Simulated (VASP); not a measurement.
SiO2, 9 atoms in the cell. The typed cell holds 9 atoms: a = 5.008 Å, b = 4.957 Å, c = 5.131 Å, α = 83.16°, β = 85.84°, γ = 57.09°.  This cell differs from its parent crystal: atoms moved at random and the cell strained at random.

```yaml
Program: VASP 6.6.1
Task: single point
Functional: PBEsol
Potentials_or_basis: VASP PAW PBE potentials, release 64 (Si, O)
Cutoff: 600 eV
k_mesh: 6 × 6 × 4
Occupations: gaussian, width 0.05 eV
Spin: no spin polarisation
Dipole_correction: no
Further_INCAR_settings: ALGO = Normal; EDIFF = 1e-06; NBANDS = 34
```

Potentials or basis: VASP PAW PBE potentials, release 64 (Si, O).

Run with:

```sh
$ cat potpaw_PBE.64/Si/POTCAR potpaw_PBE.64/O/POTCAR > POTCAR
$ mpirun -np 1 vasp_std > vasp.out
```

Hardware: 1 thread of Intel Xeon 6975P-C (shared host).

Q: How long does it take, and how much memory?

A: It took 5.6 min on 1 thread of Intel Xeon 6975P-C, with other jobs on the host, peak memory 0.4 GiB. Counts: scf iterations 16, k points 76.
